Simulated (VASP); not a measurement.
# BeSe (F-43m) in VASP: elastic constants with r2SCAN

Aim: the elastic constants of BeSe with r2SCAN.

All numbers are computed with VASP 6.6.1; they aren't measurements. Logs are shortened: lines on timing, memory, paths and dates and some standing lists are left out, and cuts for length are marked.

## (1) The cell of the first run

The structure is cubic, space group F-43m (No. 216). Conventional cell: a = 4.988 Å, b = 4.988 Å, c = 4.988 Å, α = 90.00°, β = 90.00°, γ = 90.00°. Be (site symmetry -43m) has 4 Se at 2.16 Å within 2.9 Å. Within 2.9 Å of Se (site symmetry -43m) lie 4 Be at 2.16 Å.

## (2) Elastic constants, r2SCAN

INCAR

```
PREC = Accurate
ENCUT = 660
EDIFF = 1E-8
ISMEAR = 0
SIGMA = 0.01
LREAL = False
LASPH = True
NELM = 120
ALGO = Normal
ISIF = 3
LWAVE = False
LCHARG = False
METAGGA = R2SCAN
LMIXTAU = True
NBANDS = 11
IBRION = 6
NFREE = 2
POTIM = 0.015
NSW = 1
GGA_COMPAT = False
```

KPOINTS

```
regular mesh
0
Gamma
  8 8 8
```

POSCAR

```
BeSe
1.0
    0.0000000000      2.4939692765      2.4939692765
    2.4939692765      0.0000000000      2.4939692765
    2.4939692765      2.4939692765      0.0000000000
Be Se
1 1
Direct
    0.0000000000      0.0000000000      0.0000000000
    0.7500000000      0.7500000000      0.7500000000
```

Potentials or basis: VASP PAW PBE potentials, release 64 (Be, Se).

The run is started by

```console
cat potpaw_PBE.64/Be/POTCAR potpaw_PBE.64/Se/POTCAR > POTCAR
mpirun -np 1 vasp_std > vasp.out
```

OUTCAR:

```text
PREC = Accurate
   ENCUT = 660
   EDIFF = 1E-8
   ISMEAR = 0
   LREAL = False
   LASPH = True
   NELM = 120
   ISIF = 3
   METAGGA = R2SCAN
   IBRION = 6
   NFREE = 2
   POTIM = 0.015
   NSW = 1

 ion  position               nearest neighbor table
   1  0.000  0.000  0.000-   2 2.16   2 2.16   2 2.16   2 2.16
   2  0.750  0.750  0.750-   1 2.16   1 2.16   1 2.16   1 2.16

  LATTYP: Found a face centered cubic cell.
 ALAT       =     4.9879385530

  Lattice vectors:

 A1 = (   0.0000000000,   2.4939692765,   2.4939692765)
 A2 = (   2.4939692765,   0.0000000000,   2.4939692765)
 A3 = (   2.4939692765,   2.4939692765,   0.0000000000)

Analysis of symmetry for initial positions (statically):
=====================================================================
 Subroutine PRICEL returns:
 Original cell was already a primitive cell.

 Routine SETGRP: Setting up the symmetry group for a
 face centered cubic supercell.

 Subroutine GETGRP returns: Found 24 space group operations
 (whereof 24 operations were pure point group operations)
 out of a pool of 48 trial point group operations.

The static configuration has the point symmetry T_d .

Analysis of symmetry for dynamics (positions and initial velocities):
=====================================================================
 Subroutine PRICEL returns:
 Original cell was already a primitive cell.

 Routine SETGRP: Setting up the symmetry group for a
 face centered cubic supercell.

 Subroutine GETGRP returns: Found 24 space group operations
 (whereof 24 operations were pure point group operations)
 out of a pool of 48 trial point group operations.

The dynamic configuration has the point symmetry T_d .

 Subroutine INISYM returns: Found 24 space group operations
 (whereof 24 operations are pure point group operations),
 and found     1 'primitive' translations

----------------------------------------------------------------------------------------

                                     Primitive cell

  volume of cell :      31.0244

  direct lattice vectors                    reciprocal lattice vectors
     0.000000000  2.493969277  2.493969277    -0.200483625  0.200483625  0.200483625
     2.493969277  0.000000000  2.493969277     0.200483625 -0.200483625  0.200483625
     2.493969277  2.493969277  0.000000000     0.200483625  0.200483625 -0.200483625

  length of vectors
     3.527005175  3.527005175  3.527005175     0.347247824  0.347247824  0.347247824

  position of ions in fractional coordinates (direct lattice)
     0.000000000  0.000000000  0.000000000
     0.750000000  0.750000000  0.750000000

  ion indices of the primitive-cell ions
   primitive index   ion index
                 1           1
                 2           2

----------------------------------------------------------------------------------------

 KPOINTS: regular mesh

Automatic generation of k-mesh.
 Grid dimensions read from file:
 generate k-points for:    8    8    8

 Generating k-lattice:

  Cartesian coordinates                     Fractional coordinates (reciprocal lattice)
[... 111 lines left out ...]

------------------------ aborting loop because EDIFF is reached ----------------------------------------

  FORCE on cell =-STRESS in cart. coord.  units (eV):
  Direction    XX          YY          ZZ          XY          YZ          ZX
  --------------------------------------------------------------------------------------
  -------------------------------------------------------------------------------------
  Total        2.0099425      2.0099425      2.0099425      0.0000000      0.0000000      0.0000000
  in kB      103.7984646    103.7984646    103.7984646      0.0000000      0.0000000      0.0000000
  external PRESSURE =     103.7984646 kB  Pullay stress =       0.0000000 kB
[... 89 lines left out ...]
  FREE ENERGIE OF THE ION-ELECTRON SYSTEM (eV)
  ---------------------------------------------------
  free  energy   TOTEN  =       -20.3921699339 eV

  energy  without entropy=      -20.3921699339  energy(sigma->0) =      -20.39216993

[... ionic steps 4 to 14 ...]

--------------------------------------- Ionic step       15  -------------------------------------------

 number of electron       8.0000000 magnetization

------------------------ aborting loop because EDIFF is reached ----------------------------------------
[... 67 lines left out ...]
--------------------------------------- Ionic step       17  -------------------------------------------

 number of electron       8.0000000 magnetization

 Free energy of the ion-electron system (eV)
  ---------------------------------------------------
  ext. energy  EPLUGINS =         0.00000000
  ---------------------------------------------------
  free energy    TOTEN  =       -20.42505441 eV

  energy without entropy =      -20.42505441  energy(sigma->0) =      -20.42505441

 E-fermi :   4.1791     XC(G=0): -10.2542

 val. band max:        4.0996358338   @ k =   0.0000   0.0000   0.0000
 cond. band min:       6.9248703020   @ k =   0.5000   0.5000   0.0000
 fundamental gap:      2.8252344682
 Fermi energy:         4.1791086996

 k-point     1 :       0.0000    0.0000    0.0000
  band No.  band energies     occupation
      1     -10.9547      2.00000
      2       3.9881      2.00000
      3       4.0453      2.00000
      4       4.0996      2.00000
      5       9.5618      0.00000
      6       9.5864      0.00000
      7       9.6154      0.00000
      8       9.9332      0.00000
      9      17.4512      0.00000
     10      17.4517      0.00000
     11      17.5835      0.00000
[... 309 lines left out ...]
 k-point    24 :      -0.3750    0.2500    0.1250
  band No.  band energies     occupation
      1      -8.9901      2.00000
      2      -1.8938      2.00000
      3       0.7932      2.00000
      4       1.8445      2.00000
      5      10.0490      0.00000
      6      10.5911      0.00000
      7      13.5515      0.00000
      8      14.9956      0.00000
      9      15.5291      0.00000
     10      20.0285      0.00000
     11      20.3402      0.00000

 [... further k-points ...]

------------------------ aborting loop because EDIFF is reached ----------------------------------------

  FORCE on cell =-STRESS in cart. coord.  units (eV):
  Direction    XX          YY          ZZ          XY          YZ          ZX
  --------------------------------------------------------------------------------------
  -------------------------------------------------------------------------------------
  Total        2.0104338      2.0128502      2.0128502      0.0000000     -0.1051819      0.0000000
  in kB      103.8238365    103.9486226    103.9486226      0.0000000     -5.4318549      0.0000000
  external PRESSURE =     103.9070272 kB  Pullay stress =       0.0000000 kB
[... 17 lines left out ...]
  FREE ENERGIE OF THE ION-ELECTRON SYSTEM (eV)
  ---------------------------------------------------
  free  energy   TOTEN  =       -20.4250544115 eV

  energy  without entropy=      -20.4250544115  energy(sigma->0) =      -20.42505441

 INTERNAL STRAIN TENSORS FROM STRAINED CELLS
 ============================================

 INTERNAL STRAIN TENSOR FOR ION    1 for displacements in x,y,z  (eV/Angst):
          X           Y           Z          XY          YZ          ZX
  --------------------------------------------------------------------------------
  x    -0.00000     0.00000    -0.00000     0.00000    -7.01300     0.00000
  y    -0.00000     0.00000    -0.00000     0.00000    -0.00000    -7.01317
  z    -0.00000    -0.00000    -0.00000    -7.01353    -0.00000     0.00000

 INTERNAL STRAIN TENSORS FROM DISPLACED ATOMS
 ============================================

 INTERNAL STRAIN TENSOR FOR ION    1 for displacements in x,y,z  (eV/Angst):
          X           Y           Z          XY          YZ          ZX
  --------------------------------------------------------------------------------
  x    -0.00000     0.00000     0.00000     0.00000    -7.01119     0.00000
  y     0.00000     0.00000     0.00000     0.00000     0.00000    -7.01119
  z     0.00000     0.00000    -0.00000    -7.01119     0.00000     0.00000

 INTERNAL STRAIN TENSOR FOR ION    2 for displacements in x,y,z  (eV/Angst):
          X           Y           Z          XY          YZ          ZX
  --------------------------------------------------------------------------------
  x     0.00000    -0.00000    -0.00000     0.00000     7.01299     0.00000
  y    -0.00000     0.00000    -0.00000     0.00000     0.00000     7.01299
  z    -0.00000    -0.00000     0.00000     7.01299     0.00000     0.00000

 Eigenvectors and eigenvalues of the dynamical matrix
 ----------------------------------------------------

   1 f  =   17.075622 THz   107.289296 2PiTHz  569.581435 cm-1    70.619066 meV
             X         Y         Z           dx          dy          dz
      0.000000  0.000000  0.000000     0.947386    0.000000    0.000000
      3.740954  3.740954  3.740954    -0.320094    0.000000    0.000000
[... 21 lines left out ...]
   6 f/i=    0.000234 THz     0.001472 2PiTHz    0.007812 cm-1     0.000969 meV
             X         Y         Z           dx          dy          dz
      0.000000  0.000000  0.000000    -0.042811    0.128380    0.290079
      3.740954  3.740954  3.740954    -0.126707    0.379967    0.858551

--------------------------------------------------------------------------------------------------------

 ELASTIC MODULI CONTR FROM IONIC RELAXATION (kBar)
 Direction    XX          YY          ZZ          XY          YZ          ZX
 --------------------------------------------------------------------------------
 XX          -0.0000      0.0000      0.0000      0.0000     -0.0000      0.0000
 YY           0.0000     -0.0000      0.0000      0.0000      0.0000      0.0000
 ZZ           0.0000      0.0000     -0.0000     -0.0000      0.0000      0.0000
 XY           0.0000      0.0000     -0.0000   -263.0921      0.0000      0.0000
 YZ          -0.0000      0.0000      0.0000      0.0000   -263.0921      0.0000
 ZX           0.0000      0.0000      0.0000      0.0000      0.0000   -263.0921
 --------------------------------------------------------------------------------

 TOTAL ELASTIC MODULI (kBar)
 Direction    XX          YY          ZZ          XY          YZ          ZX
 --------------------------------------------------------------------------------
 XX        1651.5900    777.2622    777.2622     -0.0000     -0.0000     -0.0000
 YY         777.2622   1651.5900    777.2622     -0.0000     -0.0000     -0.0000
 ZZ         777.2622    777.2622   1651.5900     -0.0000      0.0000      0.0000
 XY          -0.0000     -0.0000     -0.0000    836.2232      0.0000      0.0000
 YZ          -0.0000     -0.0000      0.0000      0.0000    836.2232      0.0000
 ZX          -0.0000     -0.0000      0.0000      0.0000      0.0000    836.2232
 --------------------------------------------------------------------------------
```

It took 27 min on 1 thread of Intel Xeon 6975P-C (Granite Rapids), shared host; peak memory 0.31 GiB.

Results:

* Elastic constants C11, C12, C44: 176, 88, 84 GPa
* Voigt bulk modulus: 117 GPa
* Highest phonon frequency at Γ, LO-TO splitting left out: 570 cm⁻¹

Phonon frequencies in cm⁻¹ (negative: imaginary):
| q point | frequencies |
| --- | --- |
| (0.000, 0.000, 0.000) | 0 0 0 570 570 570 |

Elastic tensor in Voigt notation (GPa, in the Cartesian axes of the cell as first typed):
```
176  88  88   0   0   0
 88 176  88   0   0   0
 88  88 176   0   0   0
  0   0   0  84   0   0
  0   0   0   0  84   0
  0   0   0   0   0  84
```

Clamped-ion elastic tensor (GPa):
```
176  88  88   0   0   0
 88 176  88   0   0   0
 88  88 176   0   0   0
  0   0   0 110   0   0
  0   0   0   0 110   0
  0   0   0   0   0 110
```

On the elastic constants: the cell is under a pressure of 10.4 GPa, the mean of the first three numbers on the first "in kB" line of OUTCAR. By the convention of its IBRION = 6 tables, VASP leaves the pressure out of the nine constants of the upper-left block (C11, C12, …, C33). The slopes of stress against strain, which give the moduli and decide stability, include it. So 10.4 GPa was added to those nine, and the others, such as C44, are unchanged. That makes C11 176 GPa in place of 165, and the Voigt bulk modulus 117 GPa in place of 107. The table in the OUTCAR excerpt is as VASP printed it.

Caveat: the cell is under stress, which shifts elastic constants; the PAW data sets were made with another functional, which shifts forces and pressure a little.
